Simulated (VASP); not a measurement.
# MgS (F-43m) in VASP: single point with r2SCAN+rVV10

Aim: the single point of MgS with r2SCAN+rVV10.

All numbers are computed with VASP 6.6.1; they aren't measurements. Logs are shortened: lines on timing, memory, paths and dates and some standing lists are left out, and cuts for length are marked.

## Step 1: The cell of the first run

The structure is cubic, space group F-43m (No. 216). The conventional cell has a = 5.649 Å, b = 5.649 Å, c = 5.649 Å, α = 90.00°, β = 90.00°, γ = 90.00°. Within 3.2 Å of Mg (site symmetry -43m) lie 4 S at 2.45 Å. Within 3.2 Å of S (site symmetry -43m) lie 4 Mg at 2.45 Å.

## Step 2: Single point, r2SCAN+rVV10

Contents of POSCAR:

```
MgS
1.0
    0.0000000000      2.8244326891      2.8244326891
    2.8244326891      0.0000000000      2.8244326891
    2.8244326891      2.8244326891      0.0000000000
Mg S
1 1
Direct
    0.0000000000      0.0000000000      0.0000000000
    0.2500000000      0.2500000000      0.2500000000
```

Contents of INCAR.step1:

```
PREC = Accurate ; ENCUT = 660
ISMEAR = 0 ; SIGMA = 0.02
LREAL = F ; LASPH = T
NELM = 120 ; NBANDS = 11
GGA = PE ; ALGO = Normal
EDIFF = 1E-5 ; LWAVE = T
LCHARG = F ; GGA_COMPAT = F
```

Contents of INCAR.step2:

```
PREC = Accurate ; ENCUT = 660
EDIFF = 1E-6 ; ISMEAR = 0
SIGMA = 0.02 ; LREAL = F
LASPH = T ; NELM = 120
ALGO = Normal ; ISIF = 2
LWAVE = F ; LCHARG = F
METAGGA = R2SCAN ; LMIXTAU = T
LUSE_VDW = T ; IVDW_NL = 2
BPARAM = 11.95 ; CPARAM = 0.0093
NBANDS = 11 ; ISTART = 1
GGA_COMPAT = F
```

Contents of KPOINTS:

```
regular mesh
0
Gamma
  8 8 8
```

Potentials or basis: VASP PAW PBE potentials, release 64 (Mg, S).

Command:

```sh
$ cat potpaw_PBE.64/Mg/POTCAR potpaw_PBE.64/S/POTCAR > POTCAR
$ cp INCAR.step1 INCAR
$ mpirun -np 1 vasp_std > vasp.out
$ cp INCAR.step2 INCAR
$ mpirun -np 1 vasp_std > vasp.out
```

OUTCAR:

```text
PREC = Accurate
   ENCUT = 660
   EDIFF = 1E-6
   ISMEAR = 0
   LREAL = F
   LASPH = T
   NELM = 120
   ISIF = 2
   METAGGA = R2SCAN
   IVDW_NL = 2
   BPARAM = 11.95
   ISTART = 1

 ion  position               nearest neighbor table
   1  0.000  0.000  0.000-   2 2.45   2 2.45   2 2.45   2 2.45
   2  0.250  0.250  0.250-   1 2.45   1 2.45   1 2.45   1 2.45

  LATTYP: Found a face centered cubic cell.
 ALAT       =     5.6488653782

  Lattice vectors:

 A1 = (   0.0000000000,   2.8244326891,   2.8244326891)
 A2 = (   2.8244326891,   0.0000000000,   2.8244326891)
 A3 = (   2.8244326891,   2.8244326891,   0.0000000000)

Analysis of symmetry for initial positions (statically):
=====================================================================
 Subroutine PRICEL returns:
 Original cell was already a primitive cell.

 Routine SETGRP: Setting up the symmetry group for a
 face centered cubic supercell.

 Subroutine GETGRP returns: Found 24 space group operations
 (whereof 24 operations were pure point group operations)
 out of a pool of 48 trial point group operations.

The static configuration has the point symmetry T_d .

Analysis of symmetry for dynamics (positions and initial velocities):
=====================================================================
 Subroutine PRICEL returns:
 Original cell was already a primitive cell.

 Routine SETGRP: Setting up the symmetry group for a
 face centered cubic supercell.

 Subroutine GETGRP returns: Found 24 space group operations
 (whereof 24 operations were pure point group operations)
 out of a pool of 48 trial point group operations.

The dynamic configuration has the point symmetry T_d .

 Subroutine INISYM returns: Found 24 space group operations
 (whereof 24 operations are pure point group operations),
 and found     1 'primitive' translations

----------------------------------------------------------------------------------------

                                     Primitive cell

  volume of cell :      45.0634

  direct lattice vectors                    reciprocal lattice vectors
     0.000000000  2.824432689  2.824432689    -0.177026701  0.177026701  0.177026701
     2.824432689  0.000000000  2.824432689     0.177026701 -0.177026701  0.177026701
     2.824432689  2.824432689  0.000000000     0.177026701  0.177026701 -0.177026701

  length of vectors
     3.994351015  3.994351015  3.994351015     0.306619240  0.306619240  0.306619240

  position of ions in fractional coordinates (direct lattice)
     0.000000000  0.000000000  0.000000000
     0.250000000  0.250000000  0.250000000

  ion indices of the primitive-cell ions
   primitive index   ion index
                 1           1
                 2           2

----------------------------------------------------------------------------------------

 KPOINTS: regular mesh

Automatic generation of k-mesh.
 Grid dimensions read from file:
 generate k-points for:    8    8    8

 Generating k-lattice:

  Cartesian coordinates                     Fractional coordinates (reciprocal lattice)
    -0.022128338  0.022128338  0.022128338     0.125000000  0.000000000  0.000000000
     0.022128338 -0.022128338  0.022128338     0.000000000  0.125000000  0.000000000
     0.022128338  0.022128338 -0.022128338     0.000000000  0.000000000  0.125000000

  Length of vectors
     0.038327405  0.038327405  0.038327405

  Shift w.r.t. Gamma in fractional coordinates (k-lattice)
     0.000000000  0.000000000  0.000000000

 Subroutine IBZKPT returns following result:
 ===========================================

 Found     29 irreducible k-points:

 Following reciprocal coordinates:
            Coordinates               Weight
  0.000000  0.000000  0.000000      1.000000
  0.125000  0.000000  0.000000      8.000000
  0.250000  0.000000  0.000000      8.000000
  0.375000  0.000000  0.000000      8.000000
  0.500000  0.000000  0.000000      4.000000
  0.125000  0.125000  0.000000      6.000000
[... 16 lines left out ...]
  0.500000  0.250000  0.125000     48.000000
 -0.375000  0.250000  0.125000     24.000000
 [... further k-points ...]
   k-points           NKPTS =     29   k-points in BZ     NKDIM =     29   number of bands    NBANDS=     11
   number of dos      NEDOS =    301   number of ions     NIONS =      2
   total plane-waves  NPLWV =  46656
   dimension x,y,z NGX =    36 NGY =   36 NGZ =   36
   dimension x,y,z NGXF=    72 NGYF=   72 NGZF=   72
   ions per type =               1   1
   NGX,Y,Z   is equivalent  to a cutoff of  14.98, 14.98, 14.98 a.u.
   NGXF,Y,Z  is equivalent  to a cutoff of  29.97, 29.97, 29.97 a.u.
 SYSTEM =  unknown system
   PREC   = accura    normal or accurate (medium, high low for compatibility)
   ISTART =      1    job   : 0-new  1-cont  2-samecut
   ICHARG =      0    charge: 1-file 2-atom 10-const
   ISPIN  =      1    spin polarized calculation?
   LNONCOLLINEAR =      F non collinear calculations
   LSORBIT =      F    spin-orbit coupling
   LASPH  =      T    aspherical Exc in radial PAW
   ENCUT  =  660.0 eV  48.51 Ry    6.96 a.u.   8.37  8.37  8.37*2*pi/ulx,y,z
   NELM   =    120;   NELMIN=  2; NELMDL=  0     # of ELM steps
   EDIFF  = 0.1E-05   stopping-criterion for ELM
   LREAL  =      F    real-space projection
   EDIFFG = 0.1E-04   stopping-criterion for IOM
   NSW    =      0    number of steps for IOM
   IBRION =     -1    ionic relax: 0-MD 1-quasi-New 2-CG
   NFREE  =      0    steps in history (QN), initial steepest desc. (CG)
   ISIF   =      2    stress and relaxation
   ISYM   =      2    0-nonsym 1-usesym 2-fastsym
   POTIM  = 0.5000    time-step for ionic-motion
   TEBEG  =    0.0;   TEEND  =   0.0 temperature during run
   PSTRESS=    0.0 pullay stress
   NELECT =       8.0000    total number of electrons
   NUPDOWN=      -1.0000    fix difference up-down
   EMIN   =  10.00;   EMAX   =-10.00  energy-range for DOS
   EFERMI =   0.00;   METHOD = LEGACY
   ISMEAR =     0;   SIGMA  =   0.02  broadening in eV -4-tet -1-fermi 0-gaus
   EFERMI_NEDOS =   21; number of points for ismear=-14 and -15
   IALGO  =     38    algorithm
   IMIX   =      4    mixing-type and parameters
     AMIX     =   0.40;   BMIX     =  1.00
     AMIX_MAG =   1.60;   BMIX_MAG =  1.00
  volume/ion in A,a.u.               =      22.53       152.05
  Fermi-wavevector in a.u.,A,eV,Ry     =   0.920090  1.738718 11.518222  0.846565
  Thomas-Fermi vector in A             =   2.045357
   LORBIT       =      0    0 simple, 1 ext, 2 COOP (PROOUT), +10 PAW based schemes
   METAGGA = R2SCAN    functional components
   LHFCALC =     F    Hartree Fock is set to
   AEXX    =    0.0000 exact exchange contribution
   IVDW_NL    =     2    kernel type
   BPARAM     =11.9500
   IVDW    =     0    specifies the selected vdW correction
   LEPSILON=     F    determine dielectric tensor
   LRPA    =     F    only Hartree local field effects (RPA)
 non-spin polarized calculation
 Gauss-broadening in eV      SIGMA  =   0.02
  energy-cutoff  :      660.00
  volume of cell :       45.06
 maximum number of plane-waves:      1807
 NGX is ok and might be reduce to    36

 number of electron       8.0000000 magnetization

 Free energy of the ion-electron system (eV)
  ---------------------------------------------------
  ext. energy  EPLUGINS =         0.00000000
  ---------------------------------------------------
  free energy    TOTEN  =       -15.16854782 eV

  energy without entropy =      -15.16854782  energy(sigma->0) =      -15.16854782

 E-fermi :   0.8933     XC(G=0):  -8.8594

 val. band max:        0.8047643484   @ k =   0.0000   0.0000   0.0000
 cond. band min:       4.9011680699   @ k =   0.0000   0.0000   0.0000
 fundamental gap:      4.0964037216
 Fermi energy:         0.8933009628

 k-point     1 :       0.0000    0.0000    0.0000
  band No.  band energies     occupation
      1     -10.9641      2.00000
      2       0.8048      2.00000
      3       0.8048      2.00000
      4       0.8048      2.00000
      5       4.9012      0.00000
      6       9.3914      0.00000
      7       9.3914      0.00000
      8       9.3914      0.00000
      9      12.2589      0.00000
     10      12.2589      0.00000
     11      15.4869      0.00000

 k-point     2 :       0.1250    0.0000    0.0000
  band No.  band energies     occupation
      1     -10.8728      2.00000
      2       0.1359      2.00000
      3       0.7506      2.00000
      4       0.7506      2.00000
      5       5.5509      0.00000
      6       9.2102      0.00000
      7       9.5767      0.00000
      8       9.5767      0.00000
      9      11.7859      0.00000
     10      11.7859      0.00000
     11      14.6781      0.00000

 k-point     3 :       0.2500    0.0000    0.0000
  band No.  band energies     occupation
      1     -10.6367      2.00000
      2      -1.0607      2.00000
      3       0.6278      2.00000
      4       0.6278      2.00000
      5       6.4213      0.00000
      6       9.2553      0.00000
      7       9.5801      0.00000
      8       9.5801      0.00000
      9      11.8765      0.00000
     10      11.8765      0.00000
     11      13.7905      0.00000

 k-point     4 :       0.3750    0.0000    0.0000
  band No.  band energies     occupation
      1     -10.3729      2.00000
      2      -2.0221      2.00000
      3       0.5149      2.00000
      4       0.5149      2.00000
      5       6.6043      0.00000
      6       9.1762      0.00000
      7       9.1762      0.00000
      8       9.8065      0.00000
      9      13.2551      0.00000
     10      13.2551      0.00000
     11      13.8714      0.00000

 k-point     5 :       0.5000    0.0000    0.0000
  band No.  band energies     occupation
      1     -10.2534      2.00000
      2      -2.3885      2.00000
      3       0.4706      2.00000
      4       0.4706      2.00000
      5       6.5743      0.00000
      6       8.9910      0.00000
      7       8.9910      0.00000
      8      10.0248      0.00000
      9      14.6195      0.00000
     10      14.6944      0.00000
     11      14.6944      0.00000
[... 211 lines left out ...]
 k-point    21 :       0.5000    0.5000    0.0000
  band No.  band energies     occupation
      1     -10.0230      2.00000
      2      -2.0483      2.00000
      3      -0.2591      2.00000
      4      -0.2591      2.00000
      5       5.0460      0.00000
      6       7.0333      0.00000
      7      12.9577      0.00000
      8      14.0852      0.00000
      9      14.0852      0.00000
     10      15.4681      0.00000
     11      15.4698      0.00000

 k-point    22 :       0.3750    0.2500    0.1250
  band No.  band energies     occupation
      1     -10.4539      2.00000
      2      -1.2671      2.00000
      3      -0.0561      2.00000
      4       0.4213      2.00000
      5       7.0672      0.00000
      6       8.4325      0.00000
      7       8.9666      0.00000
      8      10.6938      0.00000
      9      11.2096      0.00000
     10      13.9560      0.00000
     11      16.0228      0.00000

 k-point    23 :       0.5000    0.2500    0.1250
  band No.  band energies     occupation
      1     -10.2349      2.00000
      2      -1.7919      2.00000
      3      -0.4078      2.00000
      4       0.2408      2.00000
      5       7.2867      0.00000
      6       8.2121      0.00000
      7       9.3753      0.00000
      8      10.5016      0.00000
      9      12.4267      0.00000
     10      15.2221      0.00000
     11      15.6372      0.00000

 k-point    24 :      -0.3750    0.2500    0.1250
  band No.  band energies     occupation
      1     -10.1377      2.00000
      2      -2.0197      2.00000
      3      -0.5104      2.00000
      4       0.1430      2.00000
      5       7.3396      0.00000
      6       7.9288      0.00000
      7      10.2671      0.00000
      8      10.2839      0.00000
      9      13.0219      0.00000
     10      14.4592      0.00000
     11      15.8454      0.00000

 [... further k-points ...]

------------------------ aborting loop because EDIFF is reached ----------------------------------------

  FORCE on cell =-STRESS in cart. coord.  units (eV):
  Direction    XX          YY          ZZ          XY          YZ          ZX
  --------------------------------------------------------------------------------------
  -------------------------------------------------------------------------------------
  Total       -0.0821418     -0.0821418     -0.0821418      0.0000000      0.0000000     -0.0000000
  in kB       -2.9204585     -2.9204585     -2.9204585      0.0000000      0.0000000     -0.0000000
  external PRESSURE =      -2.9204585 kB  Pullay stress =       0.0000000 kB

 VOLUME and BASIS-vectors are now :
 -----------------------------------------------------------------------------
  energy-cutoff  :      660.00
  volume of cell :       45.06
      direct lattice vectors                 reciprocal lattice vectors
     0.000000000  2.824432689  2.824432689    -0.177026701  0.177026701  0.177026701
     2.824432689  0.000000000  2.824432689     0.177026701 -0.177026701  0.177026701
     2.824432689  2.824432689  0.000000000     0.177026701  0.177026701 -0.177026701

 POSITION                                       TOTAL-FORCE (eV/Angst)
 -----------------------------------------------------------------------------------
      0.00000      0.00000      0.00000        -0.000000     -0.000000     -0.000000
      1.41222      1.41222      1.41222         0.000000      0.000000      0.000000
 -----------------------------------------------------------------------------------
    total drift:                                0.000000      0.000000      0.000000

  FREE ENERGIE OF THE ION-ELECTRON SYSTEM (eV)
  ---------------------------------------------------
  free  energy   TOTEN  =       -15.1685478183 eV

  energy  without entropy=      -15.1685478183  energy(sigma->0) =      -15.16854782
```

Run time: 3.2 min. Hardware: 1 thread of Intel Xeon (Emerald Rapids), shared host; peak memory 0.39 GiB.

What came out:

| Property | Result |
| --- | --- |
| Free energy | -15.1685 eV |
| Pressure | -0.3 GPa |
| Band gap on the k mesh | 4.10 eV |

Caveat: the PAW data sets were made with another functional, which shifts forces and pressure a little.
